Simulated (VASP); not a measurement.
## LiBr: equation of state with PBE

The system is LiBr.

```
Br Li
1.0
     0.00000    2.75065    2.75065
     2.75065    0.00000    2.75065
     2.75065    2.75065    0.00000
Br Li
1 1
Direct
  0.50000 0.50000 0.50000
  0.00000 0.00000 0.00000
```

| Property | Result |
| --- | --- |
| Program | VASP 6.6.1 |
| Task | equation of state |
| Functional | PBE |
| Potentials or basis | VASP PAW PBE potentials, release 64 (Br_GW, Li_sv_GW) |
| Cutoff | 700 eV |
| k mesh | 7 × 7 × 7 |
| Occupations | gaussian, width 0.03 eV |
| Spin | no spin polarisation |
| Tolerance level | tight |
| Purpose | choice of potentials |
| Eos scales | [0.91, 0.94, 0.97, 1.0, 1.03, 1.06, 1.09] |
| Further INCAR settings | ALGO = Normal; EDIFF = 1e-07; NSW = 0 |

- Equilibrium volume: 20.91 Å³/atom
- Bulk modulus: 26 GPa
- Pressure derivative of the bulk modulus: 4.4

Energy against volume, from the lowest point:
| volume (Å³/atom) | energy (meV/atom) |
| --- | --- |
| 18.939 | 17.79 |
| 19.563 | 7.83 |
| 20.187 | 2.11 |
| 20.812 | 0.00 |
| 21.436 | 0.97 |
| 22.060 | 4.55 |
| 22.685 | 10.35 |

Wall time 110 s on 1 thread of Intel(R) Xeon(R) Platinum 8259CL CPU @ 2.50GHz (Skylake/Cascade Lake), on a shared host, peak memory 0.21 GiB.

PBE usually gives volumes a little too large and moduli too small. Zero-point motion and thermal expansion aren't in these numbers.
